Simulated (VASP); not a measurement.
Here is a VASP 6.6.1 calculation.

File POSCAR:

```
Ta
1.0
    0.0000000000      3.0260504255      3.0260504255
    3.0260504255      0.0000000000      3.0260504255
    3.0260504255      3.0260504255      0.0000000000
Ta
2
Direct
    1.0000000000      1.0000000000      1.0000000000
    0.2500000000      0.2500000000      0.2500000000
```

The input INCAR.step1:

```
SYSTEM = Ta
PREC = Accurate
ENCUT = 550
ISMEAR = -1
SIGMA = 0.05
LREAL = .False.
LASPH = .True.
NELM = 120
NBANDS = 18
GGA = PE
ALGO = Normal
EDIFF = 1E-5
LWAVE = .True.
LCHARG = .False.
GGA_COMPAT = .False.
```

The input INCAR.step2:

```
SYSTEM = Ta
PREC = Accurate
ENCUT = 550
EDIFF = 1E-6
ISMEAR = -1
SIGMA = 0.05
LREAL = .False.
LASPH = .True.
NELM = 120
ALGO = Normal
ISIF = 2
LWAVE = .False.
LCHARG = .True.
METAGGA = R2SCAN
LMIXTAU = .True.
LELF = .True.
LVHAR = .True.
NBANDS = 18
ISTART = 1
GGA_COMPAT = .False.
```

KPOINTS

```
regular mesh
0
Gamma
  6 6 6
  0 0 0
```

Potentials or basis: VASP PAW PBE potentials, release 64 (Ta_pv).

Run with:

```sh
$ cat potpaw_PBE.64/Ta_pv/POTCAR > POTCAR
$ cp INCAR.step1 INCAR
$ mpirun -np 1 vasp_std > vasp.out
$ cp INCAR.step2 INCAR
$ mpirun -np 1 vasp_std > vasp.out
```

Task: Estimate the band gap on the k mesh.

Result: Zero (bands 11 and 12 overlap by 0.69 eV).

Task: Estimate the pressure.

Result: 0.3 GPa.

Caveat: the PAW data sets were made with another functional, which shifts forces and pressure a little; spin-orbit coupling is left out, which moves the levels of the heavy elements.

Cost: the r2SCAN single point behind this (2 atoms in its input) needed 65 s of wall time on one MPI rank of Intel Xeon 8481C. The host was shared with other jobs.
